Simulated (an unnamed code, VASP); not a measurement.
ZnO: VASP beside the unnamed code

Contents of INCAR:

```
PREC     = Accurate       # precision mode
ENCUT    = 600            # plane-wave cutoff, eV
EDIFF    = 1E-6           # SCF threshold, eV
ISMEAR   = -1             # smearing method
SIGMA    = 0.02           # smearing width, eV
LREAL    = F              # projectors in reciprocal space
LASPH    = T              # aspherical terms in the spheres
NELM     = 120            # most SCF steps
ALGO     = Normal         # electronic algorithm
ISIF     = 2              # what is computed and relaxed
LWAVE    = F              # write WAVECAR
LCHARG   = F              # write CHGCAR
NBANDS   = 26             # bands
GGA_COMPAT= F
```

The input KPOINTS:

```
regular mesh
0
Gamma
  11 11 6
```

File POSCAR:

```
ZnO
1.0
    3.2493987239     -0.0162469936     -0.0162469936
   -1.6387696711      2.8221853387     -0.0059468124
   -0.0260190000     -0.0260190000      5.2038000000
Zn O
2 2
Direct
    0.3333333333      0.6666666667      0.0000000000
    0.6666666667      0.3333333333      0.5000000000
    0.3333333333      0.6666666667      0.3821000000
    0.6666666667      0.3333333333      0.8821000000
```

Input for the unnamed code:

```yaml
crystal:
  lattice:
    - [3.2493987239, -0.0162469936, -0.0162469936]
    - [-1.6387696711, 2.8221853387, -0.0059468124]
    - [-0.026019, -0.026019, 5.2038]
  atoms:
    - { symbol: Zn, position: [0.3333333333, 0.6666666667, 0.0] }
    - { symbol: Zn, position: [0.6666666667, 0.3333333333, 0.5] }
    - { symbol: O, position: [0.3333333333, 0.6666666667, 0.3821] }
    - { symbol: O, position: [0.6666666667, 0.3333333333, 0.8821] }
kpoints:
  mp_grid: { grid: [11, 11, 6] }
  band_path:
    path:
      - [0.0, 0.0, 0.0]
      - [0.0, 0.0, 0.5]
      - [-0.5, 0.5, 0.0]
      - [0.0, 0.0, 0.0]
      - [0.0, -0.5, 0.0]
      - [-0.5, 0.0, 0.5]
      - [0.0, 0.0, 0.0]
      - [-0.5, 0.0, 0.0]
      - [0.0, -0.5, 0.5]
    npoints: 5
scf:
  occupations: { method: fermi_dirac, width: 0.02 }
hamiltonian:
  xc: lda
  pseudopotentials: { kind: all_electron, lapw: { basis_error: 0.0005 } }
output:
  forces: true
  stress: true
  eigenvalues: true
```

Change from the starting cell: equal xy, yz and zx shear strains of -1 %.

Alike in both runs: task single point; functional LDA; k mesh 11 × 11 × 6; occupations fermi-dirac, width 0.02 eV; no spin polarisation.

|  | VASP | unnamed code |
| --- | --- | --- |
| version | VASP 6.6.1 | unnamed code |
| potentials or method | VASP PAW LDA potentials, release 64 (Zn, O), cutoff 600 eV | all-electron LAPW, scalar-relativistic |

|  | VASP | unnamed code | unnamed code less VASP |
| --- | --- | --- | --- |
| pressure (GPa) | -6.2 | -7.0 | -0.78 |
| traceless stress, the component that is largest in VASP (GPa) | 0.89 | 0.87 | -0.027 |
| rms of the force components (eV/Å) | 0.058 | 0.054 | -0.0033 |

LDA's correlation is that of Perdew and Zunger in VASP and of Perdew and Wang (1992) in the unnamed code. Atom by atom the forces differ by 0.004 eV/Å (rms over components). The unnamed code ran all-electron here, and VASP with PAW potentials.

Cost of the runs:

- unnamed code: 10 min of wall time on 1 thread of an Arm Neoverse V1, started by `dft run input.yaml --threads 1 --pin off --max-ram 6144MiB --backend cpu --events-out ev --progress --plain --runs-dir out`.

Each time is that of a single run on a host shared with other jobs, which can slow it. A run may also have computed things that aren't shown. The unnamed code was a development build.
